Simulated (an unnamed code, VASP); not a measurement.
**One calculation of TiSi63, two programs**

```
Ti Si
1.0
     6.65089    6.65089    3.84477
    -9.97633    3.32544    1.92239
     3.32544   -9.97633    9.61193
Ti Si
1 63
Cartesian
  -5.5642 -5.4860 11.6140
  -2.1424 -2.1406 9.5951
  -5.4949 1.1935 3.8536
  1.1888 1.1783 7.6812
  4.5611 4.5532 5.7387
  1.1922 -5.4936 11.5106
  4.4821 -2.1391 9.5785
  -2.1399 -2.1378 5.7490
  1.1999 1.2122 3.8578
  1.1988 -5.4810 7.6720
  -2.1250 4.4816 9.6116
  -2.0819 -2.0990 13.4683
  1.1767 1.1696 11.4988
  -5.4729 1.2054 7.6730
  -2.0984 4.5052 5.7591
  4.5021 -2.1000 13.4596
  -4.5820 2.1799 1.9689
  2.1576 -4.5539 9.6185
  5.4452 -1.1794 7.6920
  -1.1868 -1.1751 3.8614
  2.2135 2.2243 2.0456
  2.1427 -4.5220 5.7727
  -1.1617 5.4165 7.7198
  -1.1875 -1.1989 11.5305
  2.1367 2.1306 9.6083
  -4.5221 2.1535 5.7756
  -1.1553 5.4101 3.8263
  -4.5073 -4.5018 9.5636
  -1.1984 -1.1953 7.6870
  5.3913 -1.1678 11.5167
  2.1612 2.1585 5.8065
  5.5350 5.5271 3.8415
  1.9350 -8.7489 9.6031
  -4.5127 -2.1203 9.5905
  -1.1920 1.1843 7.6851
  -7.8649 1.1381 3.8757
  -1.1900 -5.4277 11.5383
  -4.5139 -2.1363 5.7629
  2.1786 4.5403 5.7637
  2.1111 -2.1719 9.5889
  5.4721 1.2012 7.6835
  -1.1860 1.1983 3.8444
  5.5224 -5.3923 11.5622
  -1.1814 -5.4464 7.6771
  2.1264 -2.1403 5.7574
  -1.2018 1.1728 11.5244
  -4.4776 4.5317 5.7754
  2.1288 -2.1937 13.4076
  -2.1325 -4.5159 9.5984
  1.1785 -1.2035 7.6823
  4.5471 2.1679 5.7671
  -2.2178 2.1141 1.9594
  4.5372 -4.5229 9.6162
  1.1851 -1.1761 3.8489
  -2.0840 8.6490 5.7484
  -2.1516 2.1076 9.6115
  1.2129 5.4653 7.6902
  -5.4056 5.5104 3.8733
  1.1871 -1.2094 11.5127
  -5.4581 -1.1746 7.6794
  -2.1404 2.1297 5.7699
  4.5191 2.1401 9.6069
  1.2237 5.5010 3.8598
  7.7639 -1.2025 11.4883
```

Alike in both runs: functional PBE; k mesh 1 × 1 × 1; occupations gaussian, width 0.05 eV; collinear spin.

The unnamed code relaxed the structure, and its values are those at the end. VASP's run is a single point on that final structure, the one shown.

|  | VASP | unnamed code |
| --- | --- | --- |
| version | VASP 6.6.1 | unnamed code |
| potentials or method | VASP PAW PBE potentials, release 64 (Ti_sv, Si) | scalar-relativistic, plane waves, PAW |
| plane-wave cutoff (eV) | 520 | 420 |
| valence electrons in the cell | 264 | 264 |

The unnamed code gave:

| Item | Value |
| --- | --- |
| rms of the force components (eV/Å) | 0.008 |
| net moment per atom (μB) | 0.00 |

Estimate VASP's values.

rms of the force components (eV/Å): 0.007; net moment per atom (μB): 0.00.

The unnamed code's warnings: seeded moment not kept.

Run times:

|  | unnamed code | VASP |
| --- | --- | --- |
| wall time | 50 s | not given |
| run on | 4 threads | 1 MPI rank |
| processor | Arm Neoverse V2 | AMD EPYC 7R13 (Zen 3) |
| GPUs | none | 1 NVIDIA H100 GPU |
| launch command | `dft run input.yaml --threads 4 --pin off --max-ram 10240MiB --backend cpu --events-out ev --progress --plain --runs-dir out` | `mpirun -np 1 vasp_gam > vasp.out` |

Each time is that of a single run on a shared host, so it is rough. The unnamed code's time covers its whole relaxation, of 4 steps. The unnamed code was a development build. These times show the scale of the cost.
